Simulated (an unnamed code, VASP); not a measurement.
## Two plane-wave programs on Co

```
CELL_PARAMETERS angstrom
-1.40944 1.40944 1.40944
1.40944 -1.40944 1.40944
1.40944 1.40944 -1.40944
ATOMIC_POSITIONS crystal
Co 0.00000 0.00000 0.00000
```

Alike in both runs: task single point; functional revPBE; k mesh 18 × 18 × 18; occupations fermi-dirac, width 0.1 eV; no spin polarisation.

```csv
,VASP,unnamed code
version,VASP 6.6.1,unnamed code
potentials or method,"VASP PAW PBE potentials, release 64 (Co)","plane waves (420 eV) with PAW, scalar-relativistic"
plane-wave cutoff (eV),600,420
valence electrons in the cell,9,17
```

|  | VASP | unnamed code | unnamed code less VASP |
| --- | --- | --- | --- |
| pressure (GPa) | -8.3 | -7.9 | +0.44 |

VASP's potentials were made for PBE, not for revPBE. VASP's potentials hold 9 valence electrons a cell and the unnamed code's 17, so a difference there can come from the potentials and not from the codes.

How long it took:

- unnamed code: 1.1 s of wall time on 2 threads of an Arm Neoverse V2.

Each time is that of a single run on a host shared with other jobs, which can slow it. A run may also have computed things that aren't shown. The unnamed code was a development build.
